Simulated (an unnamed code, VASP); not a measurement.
Two plane-wave programs on Sc

INCAR

```
PREC     = Accurate       # precision mode
ENCUT    = 520            # plane-wave cutoff, eV
EDIFF    = 1E-6           # SCF threshold, eV
ISMEAR   = -1             # smearing method
SIGMA    = 0.1            # smearing width, eV
LREAL    = False          # projectors in reciprocal space
LASPH    = True           # aspherical terms in the spheres
NELM     = 100            # most SCF steps
ALGO     = Normal         # electronic algorithm
ISIF     = 2              # what is computed and relaxed
LWAVE    = False          # write WAVECAR
LCHARG   = True           # write CHGCAR
GGA      = RE             # functional
LELF     = True           # ELF
LVHAR    = True         
NBANDS   = 24             # bands
```

KPOINTS

```
Automatic mesh
0
Gamma
  8 8 11
```

Contents of POSCAR:

```
Sc
1.0
    5.2637561361      0.0000000000      0.0000000000
   -2.6318780680      4.5585465332      0.0000000000
    0.0000000000      0.0000000000      3.2881793911
Sc
3
Direct
    0.0000000000      0.0000000000      0.0000000000
    0.3333333333      0.6666666667      0.5000000000
    0.6666666667      0.3333333333      0.5000000000
```

Input for the unnamed code:

```yaml
crystal:
  lattice:
    - [5.2637561361, 0.0, 0.0]
    - [-2.631878068, 4.5585465332, 0.0]
    - [0.0, 0.0, 3.2881793911]
  atoms:
    - { symbol: Sc, position: [0.0, 0.0, 0.0] }
    - { symbol: Sc, position: [0.3333333333, 0.6666666667, 0.5] }
    - { symbol: Sc, position: [0.6666666667, 0.3333333333, 0.5] }
hamiltonian:
  xc: revpbe
  pseudopotentials:
    kind: paw
    paw:
      Sc: "pseudopotentials/Sc.paw"
basis:
  ecutwfc: 420
  fft_grid_basis: typed
kpoints:
  mp_grid: { grid: [8, 8, 11], shift: [0, 0, 0] }
magnetization:
  spin_polarized: false
scf:
  occupations: { method: fermi_dirac, width: 0.1 }
  lower_state_search: "off"
output:
  stress: true
```

Alike in both runs: task single point; functional revPBE; k mesh 8 × 8 × 11; occupations fermi-dirac, width 0.1 eV; no spin polarisation.

|  | VASP | unnamed code |
| --- | --- | --- |
| version | VASP 6.6.1 | unnamed code |
| potentials or method | VASP PAW PBE potentials, release 64 (Sc_sv) | plane waves (420 eV) with PAW, scalar-relativistic |
| plane-wave cutoff (eV) | 520 | 420 |
| valence electrons in the cell | 33 | 33 |

The unnamed code gave:

- pressure (GPa): -1.9
- traceless stress, the component that is largest in VASP (GPa): -0.06

Question: Which values does VASP return?

Answer: Pressure (GPa): -1.8; traceless stress, the component that is largest in VASP (GPa): -0.06.

VASP's potentials were made for PBE, not for revPBE.
